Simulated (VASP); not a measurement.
Runs of VASP 6.6.1 on PtSe2. It takes space group P-3m1 (No. 164, trigonal). The conventional cell has a = 3.729 Å, b = 3.729 Å, c = 5.277 Å, α = 90.00°, β = 90.00°, γ = 120.00°. Within 3.3 Å of Pt (site symmetry -3m) lie 6 Se at 2.51 Å. Se (site symmetry 3m) has 3 Pt at 2.51 Å and 6 Se at 3.37 to 3.44 Å within 3.5 Å. 

```tsv
level	potentials or basis	spin	cutoff (eV)	gap on the mesh (eV)	pressure (GPa)	largest force (eV/Å)
LDA	VASP PAW LDA potentials, release 64 (Pt, Se)	off	500	none	-3.2	0.21
r2SCAN	VASP PAW PBE potentials, release 64 (Pt, Se)	off	550	none	(a)	0.01
PBE	VASP PAW PBE potentials, release 64 (Pt, Se)	off	500	none	3.8	0.17
PBE	VASP PAW PBE potentials, release 64 (Pt, Se)	non-collinear, zero start, SOC	500	-	3.9	0.20
```

Alike in all rows: task single point; cell as given; k mesh 6 × 6 × 4; smearing fermi-dirac 0.02 eV.

Question: Fill in the values left out.

Answer: (a) 1.4.

Caveats: spin-orbit coupling is left out, which moves the levels of the heavy elements (at least some runs); the cell stands under pressure (at least some runs); the cell stands under tension (at least some runs); the PAW data sets were made with another functional, which shifts forces and pressure a little (at least some runs).

A k mesh can miss the band edges, and rows without SOC leave out spin-orbit coupling on Pt, Se.

A gap of «none» marks levels without a gap at the run's occupations.

Wall-clock times with 3 atoms in the input: LDA single point, 19 s; PBE single point, 21 s; r2SCAN single point, 67 s; PBE single point with spin-orbit coupling, 2.8 min. They ran on one MPI rank of Intel Xeon (Emerald Rapids) or Intel Xeon 8481C. Launch command of the longest: `mpirun -np 1 vasp_ncl > vasp.out`. The times give a sense of scale, and aren't a controlled comparison. The hosts were shared, so the times are rough.
